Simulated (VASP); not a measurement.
# ZrTa2C2 (P-3m1) in VASP: single point with PBE

Aim: the single point of ZrTa2C2 with PBE.

Program: VASP 6.6.1. These are calculated values, not measurements. Logs are shortened: lines on timing, memory, paths and dates and some standing lists are left out, and cuts for length are marked.

**1. The cell of the first run**

It takes space group P-3m1 (No. 164, trigonal). The conventional cell has a = 3.208 Å, b = 3.208 Å, c = 7.700 Å, α = 90.00°, β = 90.00°, γ = 120.00°. Zr (site symmetry -3m) has 6 C at 2.35 Å and 6 Ta at 3.17 Å and 6 Zr at 3.21 Å within 3.3 Å. Ta (site symmetry 3m) has 3 C at 2.16 Å within 2.9 Å. Within 2.9 Å of C (site symmetry 3m) lie 3 Ta at 2.16 Å and 3 Zr at 2.35 Å.

**2. Single point, PBE**

The input, POSCAR:

```
ZrTa2C2
1.0
    3.2076393743      0.0000000000      0.0000000000
   -1.6038196872      2.7778971844      0.0000000000
    0.0000000000      0.0000000000      7.7004607709
Zr Ta C
1 2 2
Direct
    0.0000000000      0.0000000000      0.0000000000
    0.3333333333      0.6666666667      0.3334491846
    0.6666666667      0.3333333333      0.6665508154
    0.3333333333      0.6666666667      0.8111561241
    0.6666666667      0.3333333333      0.1888438759
```

The input, INCAR.step1:

```
PREC     = Accurate       # precision mode
ENCUT    = 520            # plane-wave cutoff, eV
EDIFF    = 1E-6           # SCF threshold, eV
ISMEAR   = 0              # smearing method
SIGMA    = 0.1            # smearing width, eV
LREAL    = F              # projectors in reciprocal space
LASPH    = T              # aspherical terms in the spheres
NELM     = 120            # most SCF steps
ALGO     = Normal         # electronic algorithm
ISIF     = 2              # what is computed and relaxed
LWAVE    = F              # write WAVECAR
LCHARG   = T              # write CHGCAR
LMAXMIX  = 4              # l up to which the mixer works
GGA      = PE             # functional
NBANDS   = 29             # bands
GGA_COMPAT= F            
NEDOS    = 2001           # points of the DOS
LORBIT   = 11             # projections on sites
```

The input, KPOINTS.step1:

```
Automatic mesh
0
Gamma
  12 12 6
```

The input, INCAR.step2:

```
PREC     = Accurate       # precision mode
ENCUT    = 520            # plane-wave cutoff, eV
EDIFF    = 1E-6           # SCF threshold, eV
ISMEAR   = -5             # smearing method
SIGMA    = 0.1            # smearing width, eV
LREAL    = F              # projectors in reciprocal space
LASPH    = T              # aspherical terms in the spheres
NELM     = 120            # most SCF steps
ALGO     = Normal         # electronic algorithm
ISIF     = 2              # what is computed and relaxed
LWAVE    = F              # write WAVECAR
LCHARG   = F              # write CHGCAR
LMAXMIX  = 4              # l up to which the mixer works
GGA      = PE             # functional
LORBIT   = 11             # projections on sites
NEDOS    = 1001           # points of the DOS
ICHARG   = 11             # starting density
GGA_COMPAT= F
```

The input, KPOINTS.step2:

```
Automatic mesh
0
Gamma
  18 18 9
```

Potentials or basis: VASP PAW PBE potentials, release 64 (Zr_sv, Ta_pv, C).

Command:

```console
$ cat potpaw_PBE.64/Zr_sv/POTCAR potpaw_PBE.64/Ta_pv/POTCAR potpaw_PBE.64/C/POTCAR > POTCAR
$ cp INCAR.step1 INCAR
$ cp KPOINTS.step1 KPOINTS
$ mpirun -np 1 vasp_std > vasp.out
$ cp INCAR.step2 INCAR
$ cp KPOINTS.step2 KPOINTS
$ mpirun -np 1 vasp_std > vasp.out
```

OUTCAR:

```text
PREC = Accurate
   ENCUT = 520
   EDIFF = 1E-6
   ISMEAR = -5
   LREAL = F
   LASPH = T
   NELM = 120
   ISIF = 2
   GGA = PE
   LORBIT = 11
   ICHARG = 11

 ion  position               nearest neighbor table
   1  0.000  0.000  0.000-   4 2.35   5 2.35   5 2.35   4 2.35   5 2.35   4 2.35   2 3.17   3 3.17
                             2 3.17   3 3.17   3 3.17   2 3.17
   2  0.333  0.667  0.333-   5 2.16   5 2.16   5 2.16   3 3.16   3 3.16   3 3.16   1 3.17   1 3.17
                             1 3.17
   3  0.667  0.333  0.667-   4 2.16   4 2.16   4 2.16   2 3.16   2 3.16   2 3.16   1 3.17   1 3.17
                             1 3.17
   4  0.333  0.667  0.811-   3 2.16   3 2.16   3 2.16   1 2.35   1 2.35   1 2.35
   5  0.667  0.333  0.189-   2 2.16   2 2.16   2 2.16   1 2.35   1 2.35   1 2.35

  LATTYP: Found a hexagonal cell.
 ALAT       =     3.2076393743
 C/A-ratio  =     2.4006628777

  Lattice vectors:

 A1 = (   3.2076393743,   0.0000000000,   0.0000000000)
 A2 = (  -1.6038196872,   2.7778971844,   0.0000000000)
 A3 = (   0.0000000000,   0.0000000000,   7.7004607709)

Analysis of symmetry for initial positions (statically):
=====================================================================
 Subroutine PRICEL returns:
 Original cell was already a primitive cell.

 Routine SETGRP: Setting up the symmetry group for a
 hexagonal supercell.

 Subroutine GETGRP returns: Found 12 space group operations
 (whereof 12 operations were pure point group operations)
 out of a pool of 24 trial point group operations.

The static configuration has the point symmetry D_3d.

Analysis of symmetry for dynamics (positions and initial velocities):
=====================================================================
 Subroutine PRICEL returns:
 Original cell was already a primitive cell.

 Routine SETGRP: Setting up the symmetry group for a
 hexagonal supercell.

 Subroutine GETGRP returns: Found 12 space group operations
 (whereof 12 operations were pure point group operations)
 out of a pool of 24 trial point group operations.

The dynamic configuration has the point symmetry D_3d.

 Subroutine INISYM returns: Found 12 space group operations
 (whereof 12 operations are pure point group operations),
 and found     1 'primitive' translations

----------------------------------------------------------------------------------------

                                     Primitive cell

  volume of cell :      68.6149

  direct lattice vectors                    reciprocal lattice vectors
     3.207639374  0.000000000  0.000000000     0.311755744  0.179992263  0.000000000
    -1.603819687  2.777897184  0.000000000     0.000000000  0.359984526  0.000000000
     0.000000000  0.000000000  7.700460771     0.000000000  0.000000000  0.129862359

  length of vectors
     3.207639374  3.207639374  7.700460771     0.359984526  0.359984526  0.129862359

  position of ions in fractional coordinates (direct lattice)
     0.000000000  0.000000000  0.000000000
     0.333333333  0.666666667  0.333449185
     0.666666667  0.333333333  0.666550815
     0.333333333  0.666666667  0.811156124
     0.666666667  0.333333333  0.188843876

  ion indices of the primitive-cell ions
   primitive index   ion index
                 1           1
                 2           2
                 3           3
                 4           4
                 5           5

----------------------------------------------------------------------------------------

 KPOINTS: Automatic mesh

Automatic generation of k-mesh.
 Grid dimensions read from file:
 generate k-points for:   18   18    9

 Generating k-lattice:

  Cartesian coordinates                     Fractional coordinates (reciprocal lattice)
     0.017319764  0.009999570  0.000000000     0.055555556 -0.000000000  0.000000000
     0.000000000  0.019999140  0.000000000     0.000000000  0.055555556  0.000000000
     0.000000000  0.000000000  0.014429151     0.000000000  0.000000000  0.111111111

  Length of vectors
     0.019999140  0.019999140  0.014429151

  Shift w.r.t. Gamma in fractional coordinates (k-lattice)
     0.000000000  0.000000000  0.000000000

 TETIRR: Found   4263 inequivalent tetrahedra from    17496

 Subroutine IBZKPT returns following result:
 ===========================================

 Found    293 irreducible k-points:

 Following reciprocal coordinates:
            Coordinates               Weight
  0.000000  0.000000  0.000000      1.000000
  0.055556  0.000000  0.000000      6.000000
  0.111111  0.000000  0.000000      6.000000
  0.166667  0.000000  0.000000      6.000000
  0.222222  0.000000  0.000000      6.000000
  0.277778  0.000000  0.000000      6.000000
[... 16 lines left out ...]
  0.333333  0.111111  0.000000     12.000000
  0.388889  0.111111  0.000000     12.000000
 [... further k-points ...]
   k-points           NKPTS =    293   k-points in BZ     NKDIM =    293   number of bands    NBANDS=     25
   number of dos      NEDOS =   1001   number of ions     NIONS =      5
   total plane-waves  NPLWV =  34560
   dimension x,y,z NGX =    24 NGY =   24 NGZ =   60
   dimension x,y,z NGXF=    48 NGYF=   48 NGZF=  120
   ions per type =               1   2   2
   NGX,Y,Z   is equivalent  to a cutoff of  12.44, 12.44, 12.95 a.u.
   NGXF,Y,Z  is equivalent  to a cutoff of  24.88, 24.88, 25.91 a.u.
 SYSTEM =  unknown system
   PREC   = accura    normal or accurate (medium, high low for compatibility)
   ISTART =      0    job   : 0-new  1-cont  2-samecut
   ICHARG =     11    charge: 1-file 2-atom 10-const
   ISPIN  =      1    spin polarized calculation?
   LNONCOLLINEAR =      F non collinear calculations
   LSORBIT =      F    spin-orbit coupling
   LASPH  =      T    aspherical Exc in radial PAW
   ENCUT  =  520.0 eV  38.22 Ry    6.18 a.u.   5.96  5.96 14.32*2*pi/ulx,y,z
   NELM   =    120;   NELMIN=  2; NELMDL=  0     # of ELM steps
   EDIFF  = 0.1E-05   stopping-criterion for ELM
   LREAL  =      F    real-space projection
   EDIFFG = 0.1E-04   stopping-criterion for IOM
   NSW    =      0    number of steps for IOM
   IBRION =     -1    ionic relax: 0-MD 1-quasi-New 2-CG
   NFREE  =      0    steps in history (QN), initial steepest desc. (CG)
   ISIF   =      2    stress and relaxation
   ISYM   =      2    0-nonsym 1-usesym 2-fastsym
   POTIM  = 0.5000    time-step for ionic-motion
   TEBEG  =    0.0;   TEEND  =   0.0 temperature during run
   PSTRESS=    0.0 pullay stress
   NELECT =      42.0000    total number of electrons
   NUPDOWN=      -1.0000    fix difference up-down
   EMIN   =  10.00;   EMAX   =-10.00  energy-range for DOS
   EFERMI =   0.00;   METHOD = LEGACY
   ISMEAR =    -5;   SIGMA  =   0.10  broadening in eV -4-tet -1-fermi 0-gaus
   EFERMI_NEDOS =   21; number of points for ismear=-14 and -15
   IALGO  =     38    algorithm
   IMIX   =      4    mixing-type and parameters
     AMIX     =   0.40;   BMIX     =  1.00
     AMIX_MAG =   1.60;   BMIX_MAG =  1.00
  volume/ion in A,a.u.               =      13.72        92.61
  Fermi-wavevector in a.u.,A,eV,Ry     =   1.390012  2.626741 26.288259  1.932133
  Thomas-Fermi vector in A             =   2.513988
   LORBIT       =     11    0 simple, 1 ext, 2 COOP (PROOUT), +10 PAW based schemes
   GGA     = PE    functional components
   LHFCALC =     F    Hartree Fock is set to
   AEXX    =    0.0000 exact exchange contribution
   IVDW    =     0    specifies the selected vdW correction
   LEPSILON=     F    determine dielectric tensor
   LRPA    =     F    only Hartree local field effects (RPA)
 non-spin polarized calculation
 Fermi weights with tetrahedron method with Bloechl corrections
  energy-cutoff  :      520.00
  volume of cell :       68.61
 maximum number of plane-waves:      1876

 number of electron      42.0000008 magnetization

 Free energy of the ion-electron system (eV)
  ---------------------------------------------------
  ext. energy  EPLUGINS =         0.00000000
  ---------------------------------------------------
  free energy    TOTEN  =       -53.71770904 eV

  energy without entropy =      -53.71770904  energy(sigma->0) =      -53.71770904

 E-fermi :   7.7279     XC(G=0): -12.4091

 val. band max:        7.7659306423   @ k =   0.0000   0.0000   0.2222
 cond. band min:       7.6997241953   @ k =   0.2222   0.1667   0.3333
 fundamental gap:     -0.0662064470
 Fermi energy:         7.7279163124

 k-point     1 :       0.0000    0.0000    0.0000
  band No.  band energies     occupation
      1     -40.7317      2.00000
      2     -26.8094      2.00000
      3     -26.5582      2.00000
      4     -26.5582      2.00000
      5     -26.5525      2.00000
      6     -26.5183      2.00000
[... 17 lines left out ...]
     24       9.9666      0.00000
     25      10.0167      0.00000

 k-point     2 :       0.0556    0.0000    0.0000
  band No.  band energies     occupation
      1     -40.7286      2.00000
      2     -26.8058      2.00000
      3     -26.5848      2.00000
      4     -26.5618      2.00000
      5     -26.5390      2.00000
      6     -26.5315      2.00000
[... 17 lines left out ...]
     24       9.8085      0.00000
     25       9.8394      0.00000

 k-point     3 :       0.1111    0.0000    0.0000
  band No.  band energies     occupation
      1     -40.7197      2.00000
      2     -26.7958      2.00000
      3     -26.6302      2.00000
      4     -26.5721      2.00000
      5     -26.5706      2.00000
      6     -26.5299      2.00000
[... 552 lines left out ...]
 k-point    23 :       0.3333    0.1111    0.0000
  band No.  band energies     occupation
      1     -40.6368      2.00000
      2     -26.9458      2.00000
      3     -26.9122      2.00000
      4     -26.6932      2.00000
      5     -26.6572      2.00000
      6     -26.6250      2.00000
[... 17 lines left out ...]
     24      10.2579      0.00000
     25      10.9410      0.00000

 k-point    24 :       0.3889    0.1111    0.0000
  band No.  band energies     occupation
      1     -40.6282      2.00000
      2     -26.9772      2.00000
      3     -26.9418      2.00000
      4     -26.7036      2.00000
      5     -26.6507      2.00000
      6     -26.6256      2.00000
[... 17 lines left out ...]
     24      10.5486      0.00000
     25      11.2006      0.00000

 [... further k-points ...]

------------------------ aborting loop because EDIFF is reached ----------------------------------------

  FORCE on cell =-STRESS in cart. coord.  units (eV):
  Direction    XX          YY          ZZ          XY          YZ          ZX
  --------------------------------------------------------------------------------------
  -------------------------------------------------------------------------------------
  Total        0.1668732      0.1668732      0.0043889     -0.0000000      0.0000000      0.0000000
  in kB        3.8965361      3.8965361      0.1024830     -0.0000000      0.0000000      0.0000000
  external PRESSURE =       2.6318517 kB  Pullay stress =       0.0000000 kB

 VOLUME and BASIS-vectors are now :
 -----------------------------------------------------------------------------
  energy-cutoff  :      520.00
  volume of cell :       68.61
      direct lattice vectors                 reciprocal lattice vectors
     3.207639374  0.000000000  0.000000000     0.311755744  0.179992263  0.000000000
    -1.603819687  2.777897184  0.000000000     0.000000000  0.359984526  0.000000000
     0.000000000  0.000000000  7.700460771     0.000000000  0.000000000  0.129862359

 POSITION                                       TOTAL-FORCE (eV/Angst)
 -----------------------------------------------------------------------------------
      0.00000      0.00000      0.00000         0.000000      0.000000      0.000000
     -0.00000      1.85193      2.56771        -0.000000      0.000000     -0.023006
      1.60382      0.92597      5.13275         0.000000     -0.000000      0.023006
     -0.00000      1.85193      6.24628         0.000000     -0.000000     -0.011646
      1.60382      0.92597      1.45418         0.000000      0.000000      0.011646
 -----------------------------------------------------------------------------------
    total drift:                               -0.000000     -0.000000     -0.000000

  FREE ENERGIE OF THE ION-ELECTRON SYSTEM (eV)
  ---------------------------------------------------
  free  energy   TOTEN  =       -53.7177090378 eV

  energy  without entropy=      -53.7177090378  energy(sigma->0) =      -53.71770904

 total charge

# of ion       s       p       d       tot
------------------------------------------
    1        2.172   6.042   1.724   9.938
    2        0.325   6.219   2.313   8.857
    3        0.325   6.219   2.313   8.857
    4        0.882   1.545   0.000   2.427
    5        0.882   1.545   0.000   2.427
--------------------------------------------------
tot          4.586  21.570   6.350  32.506
```

It took 8.8 min on 1 thread of Oxide Virtual Turin-like, shared host; peak memory 0.53 GiB.

Results:

* Valence electrons inside the program's atomic spheres: Zr 9.94; Ta 8.86; C 2.43

Levels at points of the mesh, in eV from the Fermi level:
```csv
k point,band 18,band 19,band 20,band 21,band 22,band 23,band 24,band 25
"(0.00, 0.00, 0.00)",-2.95,-2.19,0.06,0.06,0.27,2.22,2.24,2.29
"(0.50, 0.00, 0.00)",-2.88,-2.68,-1.69,-0.01,1.48,2.88,2.88,3.70
```

Caveat: spin-orbit coupling is left out, which moves the levels of the heavy elements.
